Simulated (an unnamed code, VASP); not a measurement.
**Two plane-wave programs on CoO**

The input INCAR:

```
SYSTEM = CoO
ALGO = Normal
EDIFF = 1E-6
ENCUT = 520
GGA = PE
ISIF = 2
ISMEAR = 0
ISPIN = 2
LASPH = .True.
LCHARG = .False.
LMAXMIX = 4
LORBIT = 11
LREAL = .False.
LWAVE = .False.
MAGMOM = -2.36 2.36 0.17 -0.17
NBANDS = 27
NELM = 150
PREC = Accurate
SIGMA = 0.01
```

Contents of KPOINTS:

```
k-points
0
Gamma
  12 12 8
  0 0 0
```

POSCAR

```
CoO
1.0
    3.1990602222      0.0000000000      0.0000000000
   -1.5995301111      2.7704674207      0.0000000000
    0.0000000000      0.0000000000      5.3413870836
Co O
2 2
Direct
    0.0000000000      0.0000000000      0.0069013523
    0.3333333333      0.6666666667      0.5069118784
    0.0000000000      0.0000000000      0.3681060962
    0.3333333333      0.6666666667      0.8680816731
```

Input for the unnamed code:

```yaml
crystal:
  lattice:
    - [3.1990602222, 0.0, 0.0]
    - [-1.5995301111, 2.7704674207, 0.0]
    - [0.0, 0.0, 5.3413870836]
  atoms:
    - { symbol: Co, position: [0.0, 0.0, 0.0069013523], spin: -2.36 }
    - { symbol: Co, position: [0.3333333333, 0.6666666667, 0.5069118784], spin: 2.36 }
    - { symbol: O, position: [0.0, 0.0, 0.3681060962], spin: 0.17 }
    - { symbol: O, position: [0.3333333333, 0.6666666667, 0.8680816731], spin: -0.17 }
basis:
  ecutwfc: 420
kpoints:
  mp_grid: { grid: [12, 12, 8] }
  band_path: { path: [VBM, CBM], npoints: 2 }
hamiltonian:
  xc: pbe
scf:
  occupations: { method: gaussian, width: 0.01 }
output:
  forces: true
  stress: true
  eigenvalues: true
  populations: true
magnetization:
  spin_polarized: true
checkpoint:
  read: start.run
  write: ck
  compress: false
  write_wavefunctions: false
  write_every: 100000
```

Alike in both runs: task single point; functional PBE; k mesh 12 × 12 × 8; occupations gaussian, width 0.01 eV; collinear spin.

|  | VASP | unnamed code |
| --- | --- | --- |
| version | VASP 6.6.1 | unnamed code |
| potentials or method | VASP PAW PBE potentials, release 64 (Co, O) | scalar-relativistic, plane waves, PAW |
| plane-wave cutoff (eV) | 520 | 420 |
| valence electrons in the cell | 30 | 46 |

```tsv
	VASP	unnamed code	unnamed code less VASP
gap on the k mesh at the Fermi level (eV)	0.23	0.20	-0.028
least direct gap on the mesh (eV)	0.28	0.26	-0.019
pressure (GPa)	-3.8	-3.7	+0.16
traceless stress, the component that is largest in VASP (GPa)	-0.74	-0.69	+0.049
rms of the force components (eV/Å)	0.003	0.001	-0.0025
net moment per atom (μB)	0.00	0.00	0.000
size of the moment on the site where the two differ most (μB)	2.31	2.15	-0.161
```

Site moments also hang on the region over which each program counts them. Atom by atom the forces differ by 0.003 eV/Å (rms over components). VASP's potentials hold 30 valence electrons a cell and the unnamed code's 46, so a difference there can come from the potentials and not from the codes. The unnamed code's warnings: stability check not made.

Time and hardware:

|  | unnamed code | VASP |
| --- | --- | --- |
| wall time | 60 s | not given |
| run on | 1 thread | 1 core |
| processor | Intel Xeon at 2.7 GHz | virtual AMD Turin |
| launch command | `dft run input.yaml --threads 1 --pin off --max-ram 2560MiB --backend cpu --events-out ev --progress --plain --runs-dir out` | `mpirun -np 1 vasp_std > vasp.out` |

Each time is that of a single run on a host shared with other jobs, which can slow it. A run may also have computed things that aren't shown. The unnamed code was a development build. These times show the scale of the cost.
